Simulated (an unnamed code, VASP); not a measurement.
# LaH: VASP beside the unnamed code

```
CELL_PARAMETERS angstrom
4.04506 0.00000 0.00000
-2.02253 3.50313 0.00000
0.00000 0.00000 6.24473
ATOMIC_POSITIONS crystal
La 0.66667 0.33333 0.73376
La 0.33333 0.66667 0.26624
H 0.66667 0.33333 0.33956
H 0.33333 0.66667 0.66044
```

Change from the starting cell: species swapped into the GdBr type (P-3m1, No. 164).

Alike in both runs: functional PBE; k mesh 12 × 12 × 6; occupations gaussian, width 0.1 eV; no spin polarisation.

The unnamed code relaxed the structure, and its values are those at the end. VASP's run is a single point on that final structure, the one shown.

```csv
,VASP,unnamed code
version,VASP 6.6.1,unnamed code
potentials or method,"VASP PAW PBE potentials, release 64 (La, H)","scalar-relativistic, plane waves, PAW"
plane-wave cutoff (eV),520,420
valence electrons in the cell,24,24
```

The unnamed code gave:

```
gap on the k mesh at the Fermi level (eV) : none
pressure (GPa)                            : 0.0
```

Question: Which values does VASP return?

Answer: gap on the k mesh at the Fermi level (eV): none; pressure (GPa): -0.1.

A gap of «none» marks a metal or a gap that the smearing closes.

Spin-orbit coupling is off throughout.

Run times:

- unnamed code: 54 s of wall time on 1 thread of an Arm Neoverse V1, started by `dft run input.yaml --threads 1 --pin off --max-ram 2560MiB --backend cpu --events-out ev --progress --plain --runs-dir out`.

Each run was timed once on a host shared with other jobs, which can slow it. The unnamed code's time covers its whole relaxation, of 5 steps. The unnamed code was a development build. These times show the scale of the cost.
